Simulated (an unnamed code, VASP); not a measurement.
## Two plane-wave programs on SnO

```
Sn O
1.0
     3.80200    0.02851    0.00000
     0.02851    3.80200    0.00000
     0.00000    0.00000    4.83600
Sn O
2 2
Direct
  0.00000 0.50000 0.23850
  0.50000 0.00000 0.76150
  0.00000 0.00000 0.00000
  0.50000 0.50000 0.00000
```

Change from the starting cell: strain +0.0150 x Voigt [0, 0, 0, 0, 0, 1], atoms carried along.

Alike in both runs: task single point; functional LDA; k mesh 10 × 10 × 8; occupations gaussian, width 0.03 eV; no spin polarisation.

```csv
,VASP,unnamed code
version,VASP 6.6.1,unnamed code
potentials or method,"VASP PAW LDA potentials, release 64 (Sn_d, O)","scalar-relativistic, plane waves, PAW"
plane-wave cutoff (eV),520,420
valence electrons in the cell,40,40
```

```csv
,VASP,unnamed code,unnamed code less VASP
gap on the k mesh at the Fermi level (eV),0.06,0.07,+0.017
least direct gap on the mesh (eV),1.90,1.93,+0.033
pressure (GPa),-2.5,-2.8,-0.30
"traceless stress, the component that is largest in VASP (GPa)",-1.26,-1.26,-0.005
rms of the force components (eV/Å),0.062,0.106,+0.0440
```

LDA's correlation is that of Perdew and Zunger in VASP and of Perdew and Wang (1992) in the unnamed code. Atom by atom the forces differ by 0.044 eV/Å (rms over components).

How long it took:

|  | VASP | unnamed code |
| --- | --- | --- |
| wall time | not given | 16 s |
| run on | 1 core | 1 thread |
| processor | Intel Xeon 8259CL | not recorded |
| launch command | `mpirun -np 1 vasp_std > vasp.out` | `dft run input.yaml --threads 1 --pin off --max-ram 1228MiB --backend cpu --events-out ev --progress --plain --runs-dir out` |

Each run was timed once on a shared host, so it is rough. A time includes anything else that the run computed. The unnamed code was a development build. These times show the scale of the cost.
